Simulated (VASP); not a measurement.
# CuI (F-43m) in VASP: notebook

Runs on CuI. Level: LDA. Tasks: elastic constants.

Everything below comes from runs of VASP 6.6.1. Logs are shortened: lines on timing, memory, paths and dates and some standing lists are left out, and cuts for length are marked.

### Step 1. The cell of the first run

The structure is cubic, space group F-43m (No. 216). The conventional cell has a = 5.746 Å, b = 5.746 Å, c = 5.746 Å, α = 90.00°, β = 90.00°, γ = 90.00°. Cu (site symmetry -43m) has 4 I at 2.49 Å within 3.3 Å. Within 3.3 Å of I (site symmetry -43m) lie 4 Cu at 2.49 Å.

### Step 2. Elastic constants, LDA

INCAR

```
SYSTEM = CuI
  PREC = Accurate
  ENCUT = 600
  EDIFF = 1E-8
  ISMEAR = 0
  SIGMA = 0.01
  LREAL = .False.
  LASPH = .True.
  NELM = 120
  ALGO = Normal
  ISIF = 3
  LWAVE = .False.
  LCHARG = .True.
  NBANDS = 16
  IBRION = 6
  NFREE = 2
  POTIM = 0.015
  NSW = 1
  GGA_COMPAT = .False.
```

KPOINTS

```
regular mesh
0
Gamma
  6 6 6
  0 0 0
```

POSCAR

```
CuI
1.0
    0.0000000000      2.8730603901      2.8730603901
    2.8730603901      0.0000000000      2.8730603901
    2.8730603901      2.8730603901      0.0000000000
Cu I
1 1
Direct
    0.7500000000      0.7500000000      0.7500000000
    0.0000000000      0.0000000000      0.0000000000
```

Potentials or basis: VASP PAW LDA potentials, release 64 (Cu, I).

The run is started by

```console
cat potpaw_LDA.64/Cu/POTCAR potpaw_LDA.64/I/POTCAR > POTCAR
mpirun -np 1 vasp_std > vasp.out
```

OUTCAR:

```text
SYSTEM = CuI
   PREC = Accurate
   ENCUT = 600
   EDIFF = 1E-8
   ISMEAR = 0
   LREAL = .False.
   LASPH = .True.
   NELM = 120
   ISIF = 3
   IBRION = 6
   NFREE = 2
   POTIM = 0.015
   NSW = 1

 ion  position               nearest neighbor table
   1  0.750  0.750  0.750-   2 2.49   2 2.49   2 2.49   2 2.49
   2  0.000  0.000  0.000-   1 2.49   1 2.49   1 2.49   1 2.49

  LATTYP: Found a face centered cubic cell.
 ALAT       =     5.7461207802

  Lattice vectors:

 A1 = (   0.0000000000,   2.8730603901,   2.8730603901)
 A2 = (   2.8730603901,   0.0000000000,   2.8730603901)
 A3 = (   2.8730603901,   2.8730603901,   0.0000000000)

Analysis of symmetry for initial positions (statically):
=====================================================================
 Subroutine PRICEL returns:
 Original cell was already a primitive cell.

 Routine SETGRP: Setting up the symmetry group for a
 face centered cubic supercell.

 Subroutine GETGRP returns: Found 24 space group operations
 (whereof 24 operations were pure point group operations)
 out of a pool of 48 trial point group operations.

The static configuration has the point symmetry T_d .

Analysis of symmetry for dynamics (positions and initial velocities):
=====================================================================
 Subroutine PRICEL returns:
 Original cell was already a primitive cell.

 Routine SETGRP: Setting up the symmetry group for a
 face centered cubic supercell.

 Subroutine GETGRP returns: Found 24 space group operations
 (whereof 24 operations were pure point group operations)
 out of a pool of 48 trial point group operations.

The dynamic configuration has the point symmetry T_d .

 Subroutine INISYM returns: Found 24 space group operations
 (whereof 24 operations are pure point group operations),
 and found     1 'primitive' translations

----------------------------------------------------------------------------------------

                                     Primitive cell

  volume of cell :      47.4312

  direct lattice vectors                    reciprocal lattice vectors
     0.000000000  2.873060390  2.873060390    -0.174030453  0.174030453  0.174030453
     2.873060390  0.000000000  2.873060390     0.174030453 -0.174030453  0.174030453
     2.873060390  2.873060390  0.000000000     0.174030453  0.174030453 -0.174030453

  length of vectors
     4.063120969  4.063120969  4.063120969     0.301429586  0.301429586  0.301429586

  position of ions in fractional coordinates (direct lattice)
     0.750000000  0.750000000  0.750000000
     0.000000000  0.000000000  0.000000000

  ion indices of the primitive-cell ions
   primitive index   ion index
                 1           1
                 2           2

----------------------------------------------------------------------------------------

 KPOINTS: regular mesh

Automatic generation of k-mesh.
 Grid dimensions read from file:
 generate k-points for:    6    6    6

 Generating k-lattice:

  Cartesian coordinates                     Fractional coordinates (reciprocal lattice)
    -0.029005075  0.029005075  0.029005075     0.166666667  0.000000000  0.000000000
     0.029005075 -0.029005075  0.029005075     0.000000000  0.166666667  0.000000000
[... 106 lines left out ...]
  Total        1.2164956      1.2164956      1.2164956     -0.0000000     -0.0000000      0.0000000
  in kB       41.0919609     41.0919609     41.0919609     -0.0000000     -0.0000000      0.0000000
  external PRESSURE =      41.0919609 kB  Pullay stress =       0.0000000 kB
[... 89 lines left out ...]
  FREE ENERGIE OF THE ION-ELECTRON SYSTEM (eV)
  ---------------------------------------------------
  free  energy   TOTEN  =        -6.9342487990 eV

  energy  without entropy=       -6.9342487990  energy(sigma->0) =       -6.93424880

 E-fermi :   5.9768     XC(G=0):  -9.9718

 val. band max:        5.9240223032   @ k =   0.0000   0.0000   0.0000
 cond. band min:       7.3410526931   @ k =   0.0000   0.0000   0.0000
 fundamental gap:      1.4170303899
 Fermi energy:         5.9767902776

 k-point     1 :       0.0000    0.0000    0.0000
  band No.  band energies     occupation
      1      -8.9395      2.00000
      2       1.5159      2.00000
      3       1.5335      2.00000
      4       1.5335      2.00000
      5       3.2891      2.00000
      6       3.3068      2.00000
[... 433 lines left out ...]
      3       1.1590      2.00000
      4       1.5443      2.00000
      5       3.1798      2.00000
      6       3.3642      2.00000
[... 8 lines left out ...]
     15      17.5959      0.00000
     16      19.0309      0.00000

 [... further k-points ...]

[... ionic steps 4 to 14 ...]

--------------------------------------- Ionic step       15  -------------------------------------------

 number of electron      18.0000006 magnetization

------------------------ aborting loop because EDIFF is reached ----------------------------------------
[... 67 lines left out ...]
--------------------------------------- Ionic step       17  -------------------------------------------

 number of electron      18.0000009 magnetization

 Free energy of the ion-electron system (eV)
  ---------------------------------------------------
  ext. energy  EPLUGINS =         0.00000000
  ---------------------------------------------------
  free energy    TOTEN  =        -6.95503620 eV

  energy without entropy =       -6.95503620  energy(sigma->0) =       -6.95503620

 E-fermi :   6.2319     XC(G=0): -10.0408

 val. band max:        6.1139598265   @ k =   0.0000   0.0000   0.0000
 cond. band min:       7.5868715026   @ k =   0.0000   0.0000   0.0000
 fundamental gap:      1.4729116761
 Fermi energy:         6.2319474067

 k-point     1 :       0.0000    0.0000    0.0000
  band No.  band energies     occupation
      1      -8.8458      2.00000
      2       1.6101      2.00000
      3       1.6333      2.00000
      4       1.6571      2.00000
      5       3.4104      2.00000
      6       3.4108      2.00000
[... 433 lines left out ...]
      3       1.3590      2.00000
      4       1.6767      2.00000
      5       3.3706      2.00000
      6       3.4483      2.00000
[... 8 lines left out ...]
     15      17.2639      0.00000
     16      17.5312      0.00000

 [... further k-points ...]

------------------------ aborting loop because EDIFF is reached ----------------------------------------

  FORCE on cell =-STRESS in cart. coord.  units (eV):
  Direction    XX          YY          ZZ          XY          YZ          ZX
  --------------------------------------------------------------------------------------
  -------------------------------------------------------------------------------------
  Total        1.2250342      1.2271242      1.2271242      0.0000000      0.1134512      0.0000000
  in kB       41.3803864     41.4509828     41.4509828      0.0000000      3.8322653      0.0000000
  external PRESSURE =      41.4274507 kB  Pullay stress =       0.0000000 kB
[... 17 lines left out ...]
  FREE ENERGIE OF THE ION-ELECTRON SYSTEM (eV)
  ---------------------------------------------------
  free  energy   TOTEN  =        -6.9550361951 eV

  energy  without entropy=       -6.9550361951  energy(sigma->0) =       -6.95503620

 INTERNAL STRAIN TENSORS FROM STRAINED CELLS
 ============================================

 INTERNAL STRAIN TENSOR FOR ION    1 for displacements in x,y,z  (eV/Angst):
          X           Y           Z          XY          YZ          ZX
  --------------------------------------------------------------------------------
  x    -0.00000    -0.00000     0.00000    -0.00000     7.57355    -0.00000
  y    -0.00000     0.00000     0.00000    -0.00000     0.00000     7.57378
  z    -0.00000    -0.00000    -0.00000     7.57304    -0.00000     0.00000

 INTERNAL STRAIN TENSORS FROM DISPLACED ATOMS
 ============================================

 INTERNAL STRAIN TENSOR FOR ION    1 for displacements in x,y,z  (eV/Angst):
          X           Y           Z          XY          YZ          ZX
  --------------------------------------------------------------------------------
  x     0.00000     0.00000     0.00000     0.00000     7.57475     0.00000
  y    -0.00000    -0.00000    -0.00000     0.00000     0.00000     7.57475
  z     0.00000     0.00000     0.00000     7.57475     0.00000     0.00000

 INTERNAL STRAIN TENSOR FOR ION    2 for displacements in x,y,z  (eV/Angst):
          X           Y           Z          XY          YZ          ZX
  --------------------------------------------------------------------------------
  x    -0.00000     0.00000     0.00000     0.00000    -7.57351     0.00000
  y     0.00000    -0.00000     0.00000     0.00000     0.00000    -7.57351
  z     0.00000     0.00000    -0.00000    -7.57351     0.00000     0.00000

 Eigenvectors and eigenvalues of the dynamical matrix
 ----------------------------------------------------

   1 f  =    5.412710 THz    34.009060 2PiTHz  180.548572 cm-1    22.385160 meV
             X         Y         Z           dx          dy          dz
      4.309591  4.309591  4.309591    -0.816785    0.000000    0.000000
      0.000000  0.000000  0.000000     0.576942    0.000000    0.000000
[... 21 lines left out ...]
   6 f/i=    0.004593 THz     0.028860 2PiTHz    0.153211 cm-1     0.018996 meV
             X         Y         Z           dx          dy          dz
      4.309591  4.309591  4.309591     0.000000   -0.299367   -0.493195
      0.000000  0.000000  0.000000     0.000000   -0.423818   -0.698223

--------------------------------------------------------------------------------------------------------

 ELASTIC MODULI CONTR FROM IONIC RELAXATION (kBar)
 Direction    XX          YY          ZZ          XY          YZ          ZX
 --------------------------------------------------------------------------------
 XX          -0.0000     -0.0000     -0.0000     -0.0000     -0.0000      0.0000
 YY          -0.0000     -0.0000     -0.0000     -0.0000     -0.0000     -0.0000
 ZZ          -0.0000     -0.0000     -0.0000     -0.0000     -0.0000      0.0000
 XY          -0.0000     -0.0000     -0.0000   -381.9979      0.0000      0.0000
 YZ          -0.0000     -0.0000     -0.0000      0.0000   -381.9979      0.0000
 ZX           0.0000     -0.0000      0.0000      0.0000      0.0000   -381.9979
 --------------------------------------------------------------------------------

 TOTAL ELASTIC MODULI (kBar)
 Direction    XX          YY          ZZ          XY          YZ          ZX
 --------------------------------------------------------------------------------
 XX         849.2546    660.9647    660.9647     -0.0000     -0.0000      0.0000
 YY         660.9647    849.2546    660.9647     -0.0000     -0.0000     -0.0000
 ZZ         660.9647    660.9647    849.2546     -0.0000     -0.0000     -0.0000
 XY          -0.0000     -0.0000     -0.0000    252.1428      0.0000      0.0000
 YZ          -0.0000     -0.0000     -0.0000      0.0000    252.1428      0.0000
 ZX           0.0000     -0.0000     -0.0000      0.0000      0.0000    252.1428
 --------------------------------------------------------------------------------
```

Wall time 7.2 min (1 thread of AMD EPYC 7R13 (Zen 3), shared host); peak memory 0.22 GiB.

What came out:

* Elastic constants C11, C12, C44: 89, 70, 25 GPa
* Voigt bulk modulus: 76 GPa
* Highest phonon frequency at Γ, LO-TO splitting left out: 181 cm⁻¹

Phonon frequencies in cm⁻¹ (negative: imaginary):
| q point | frequencies |
| --- | --- |
| (0.000, 0.000, 0.000) | 0 0 0 181 181 181 |

Elastic tensor in Voigt notation (GPa, in the Cartesian axes of the cell as first typed):
```
89 70 70  0  0  0
70 89 70  0  0  0
70 70 89  0  0  0
 0  0  0 25  0  0
 0  0  0  0 25  0
 0  0  0  0  0 25
```

Clamped-ion elastic tensor (GPa):
```
89 70 70  0  0  0
70 89 70  0  0  0
70 70 89  0  0  0
 0  0  0 63  0  0
 0  0  0  0 63  0
 0  0  0  0  0 63
```

Pressure term: the cell is under a pressure of 4.1 GPa, the mean of the first three numbers on the first "in kB" line of OUTCAR. With IBRION = 6, VASP's tables follow a convention in which the nine constants of the upper-left block (C11, C12, …, C33) lack the cell's pressure, while stability, moduli and sound speeds follow from the slopes of stress against strain, which include it. So 4.1 GPa was added to those nine, and the others, such as C44, are unchanged. That makes C11 89 GPa in place of 85, and the Voigt bulk modulus 76 GPa in place of 72. The table in the OUTCAR excerpt is as VASP printed it.

Caveat: the cell is under stress, which shifts elastic constants; spin-orbit coupling is left out, which moves the levels of the heavy elements.

### Step 3. Elastic constants, LDA

This run uses another cell than the first one, of 24.39 Å³/atom.

INCAR

```
  ALGO = Normal
  EDIFF = 1E-8
  ENCUT = 600
  GGA = CA
  GGA_COMPAT = False
  IBRION = 6
  ISIF = 3
  ISMEAR = 0
  LASPH = True
  LCHARG = False
  LREAL = False
  LWAVE = False
  NELM = 120
  NFREE = 2
  NSW = 1
  POTIM = 0.015
  PREC = Accurate
  SIGMA = 0.01
```

KPOINTS

```
k-points
0
Gamma
  6 6 6
```

POSCAR

```
CuI
1.0
    0.0000000000      2.9000284941      2.9000284941
    2.9000284941      0.0000000000      2.9000284941
    2.9000284941      2.9000284941      0.0000000000
Cu I
1 1
Direct
    0.7500000000      0.7500000000      0.7500000000
    0.0000000000      0.0000000000      0.0000000000
```

Potentials or basis: VASP PAW LDA potentials, release 64 (Cu, I).

The run is started by

```console
cat potpaw_LDA.64/Cu/POTCAR potpaw_LDA.64/I/POTCAR > POTCAR
mpirun -np 1 vasp_std > vasp.out
```

Run time: 10 min. Hardware: 1 thread of AMD EPYC 7R13 (Zen 3), shared host; peak memory 0.2 GiB.

It converged, with:

| Property | Result |
| --- | --- |
| Elastic constants C11, C12, C44 | 80, 60, 26 GPa |
| Voigt bulk modulus | 67 GPa |
| Highest phonon frequency at Γ, LO-TO splitting left out | 169 cm⁻¹ |

Phonon frequencies in cm⁻¹ (negative: imaginary):
```
              q point        frequencies
(0.000, 0.000, 0.000)  0 0 0 169 169 169
```

Elastic tensor in Voigt notation (GPa, in the Cartesian axes of the cell as first typed):
```
80 60 60  0  0  0
60 80 60  0  0  0
60 60 80  0  0  0
 0  0  0 26  0  0
 0  0  0  0 26  0
 0  0  0  0  0 26
```

Clamped-ion elastic tensor (GPa):
```
80 60 60  0  0  0
60 80 60  0  0  0
60 60 80  0  0  0
 0  0  0 56  0  0
 0  0  0  0 56  0
 0  0  0  0  0 56
```

Pressure term: here the cell is under a pressure of 2.1 GPa, so 2.1 GPa was added to the nine constants of the upper-left block (C11, C12, …, C33). That makes C11 80 GPa in place of 78, and the Voigt bulk modulus 67 GPa in place of 65.

Caveat: the cell is under stress, which shifts elastic constants; spin-orbit coupling is left out, which moves the levels of the heavy elements.

### Step 4. Elastic constants, LDA

This run uses another cell than the first one, of 24.77 Å³/atom.

INCAR

```
ALGO = Normal
EDIFF = 1E-8
ENCUT = 600
GGA = CA
GGA_COMPAT = False
IBRION = 6
ISIF = 3
ISMEAR = 0
LASPH = True
LCHARG = False
LREAL = False
LWAVE = False
NELM = 120
NFREE = 2
NSW = 1
POTIM = 0.015
PREC = Accurate
SIGMA = 0.01
```

KPOINTS is that of step 3.

POSCAR

```
CuI
1.0
    0.0000000000      2.9150277272      2.9150277272
    2.9150277272      0.0000000000      2.9150277272
    2.9150277272      2.9150277272      0.0000000000
Cu I
1 1
Direct
    0.7500000000      0.7500000000      0.7500000000
    0.0000000000      0.0000000000      0.0000000000
```

Potentials or basis: VASP PAW LDA potentials, release 64 (Cu, I).

The run is started by

```console
cat potpaw_LDA.64/Cu/POTCAR potpaw_LDA.64/I/POTCAR > POTCAR
mpirun -np 1 vasp_std > vasp.out
```

OUTCAR:

```text
EDIFF = 1E-8
   ENCUT = 600
   GGA = CA
   IBRION = 6
   ISIF = 3
   ISMEAR = 0
   LASPH = True
   LREAL = False
   NELM = 120
   NFREE = 2
   NSW = 1
   POTIM = 0.015
   PREC = Accurate

 ion  position               nearest neighbor table
   1  0.750  0.750  0.750-   2 2.52   2 2.52   2 2.52   2 2.52
[... 826 lines left out ...]
             X         Y         Z           dx          dy          dz
      4.372542  4.372542  4.372542     0.000000    0.750202    0.323613
      0.000000  0.000000  0.000000    -0.000000   -0.529445   -0.228385
[... 21 lines left out ...]
   6 f/i=    0.006163 THz     0.038722 2PiTHz    0.205570 cm-1     0.025487 meV
             X         Y         Z           dx          dy          dz
      4.372542  4.372542  4.372542     0.000000   -0.308731   -0.486987
      0.000000  0.000000  0.000000     0.000000   -0.437460   -0.690042

--------------------------------------------------------------------------------------------------------

 ELASTIC MODULI CONTR FROM IONIC RELAXATION (kBar)
 Direction    XX          YY          ZZ          XY          YZ          ZX
 --------------------------------------------------------------------------------
 XX           0.0000      0.0000      0.0000      0.0000      0.0000      0.0000
 YY           0.0000      0.0000      0.0000      0.0000      0.0000      0.0000
 ZZ           0.0000      0.0000      0.0000      0.0000      0.0000      0.0000
 XY           0.0000      0.0000      0.0000   -266.2227      0.0000      0.0000
 YZ           0.0000      0.0000      0.0000      0.0000   -266.2227      0.0000
 ZX           0.0000      0.0000      0.0000      0.0000      0.0000   -266.2227
 --------------------------------------------------------------------------------

 TOTAL ELASTIC MODULI (kBar)
 Direction    XX          YY          ZZ          XY          YZ          ZX
 --------------------------------------------------------------------------------
 XX         745.4853    539.2619    539.2619      0.0000      0.0000      0.0000
 YY         539.2619    745.4853    539.2619      0.0000      0.0000      0.0000
 ZZ         539.2619    539.2619    745.4853     -0.0000     -0.0000      0.0000
 XY           0.0000      0.0000     -0.0000    262.3364      0.0000      0.0000
 YZ           0.0000      0.0000     -0.0000      0.0000    262.3364      0.0000
 ZX           0.0000      0.0000      0.0000      0.0000      0.0000    262.3364
 --------------------------------------------------------------------------------
```

It took 11 min on 1 thread of AMD EPYC 7R13 (Zen 3), shared host; peak memory 0.21 GiB.

What came out:

| Property | Result |
| --- | --- |
| Elastic constants C11, C12, C44 | 76, 55, 26 GPa |
| Voigt bulk modulus | 62 GPa |
| Highest phonon frequency at Γ, LO-TO splitting left out | 163 cm⁻¹ |

Phonon frequencies in cm⁻¹ (negative: imaginary):
| q point | frequencies |
| --- | --- |
| (0.000, 0.000, 0.000) | 0 0 0 163 163 163 |

Elastic tensor in Voigt notation (GPa, in the Cartesian axes of the cell as first typed):
```
76 55 55  0  0  0
55 76 55  0  0  0
55 55 76  0  0  0
 0  0  0 26  0  0
 0  0  0  0 26  0
 0  0  0  0  0 26
```

Clamped-ion elastic tensor (GPa):
```
76 55 55  0  0  0
55 76 55  0  0  0
55 55 76  0  0  0
 0  0  0 53  0  0
 0  0  0  0 53  0
 0  0  0  0  0 53
```

Pressure term: here the cell is under a pressure of 1.1 GPa, so 1.1 GPa was added to the nine constants of the upper-left block (C11, C12, …, C33). That makes C11 76 GPa in place of 75, and the Voigt bulk modulus 62 GPa in place of 61. The table in the OUTCAR excerpt is as VASP printed it.

Caveat: the cell is under stress, which shifts elastic constants; spin-orbit coupling is left out, which moves the levels of the heavy elements.
